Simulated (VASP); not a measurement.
**LaRe3: single point with r2SCAN**

LaRe3:

```xyz
4
Lattice="4.1435 0.0000 0.0000 0.0000 4.1435 0.0000 0.0000 0.0000 4.1435" Properties=species:S:1:pos:R:3 pbc="T T T"
La    0.0000    0.0000    0.0000
Re    0.0000    2.0717    2.0717
Re    2.0717    0.0000    2.0717
Re    2.0717    2.0717    0.0000
```

* Program: VASP 6.6.1
* Task: single point
* Functional: r2SCAN
* Potentials or basis: VASP PAW PBE potentials, release 64 (La, Re)
* Cutoff: 660 eV
* k mesh: 8 × 8 × 8
* Occupations: fermi-dirac, width 0.1 eV
* Spin: no spin polarisation
* Dipole correction: no
* Further INCAR settings: ALGO = Normal; EDIFF = 1e-06; NBANDS = 24

| Item | Value |
| --- | --- |
| Pressure | 4.9 GPa |
| Band gap on the k mesh | zero (bands 16 and 17 overlap by 1.97 eV) |

Levels at points of the mesh, in eV from the Fermi level:
| k point | band 12 | band 13 | band 14 | band 15 | band 16 | band 17 | band 18 | band 19 | band 20 | band 21 |
| --- | --- | --- | --- | --- | --- | --- | --- | --- | --- | --- |
| (0.00, 0.00, 0.00) | -0.76 | -0.76 | -0.76 | 1.76 | 1.76 | 3.20 | 3.54 | 3.54 | 3.54 | 3.80 |
| (0.50, 0.00, 0.00) | -2.06 | -1.55 | -1.55 | -0.27 | -0.24 | -0.09 | 0.49 | 0.49 | 2.05 | 3.51 |
| (0.50, 0.50, 0.00) | -1.46 | -1.31 | -1.31 | -0.47 | -0.42 | -0.21 | 0.12 | 0.12 | 0.33 | 1.01 |
| (0.50, 0.50, 0.50) | -0.81 | -0.81 | -0.81 | -0.36 | -0.18 | -0.18 | 3.23 | 3.23 | 3.23 | 3.45 |

Wall time 7 min on 1 thread of Intel(R) Xeon(R) Processor (Emerald Rapids), with other jobs on the host, peak memory 0.29 GiB.

Caveat: the cell stands under pressure; the PAW data sets were made with another functional, which shifts forces and pressure a little; spin-orbit coupling is left out, which moves the levels of the heavy elements.
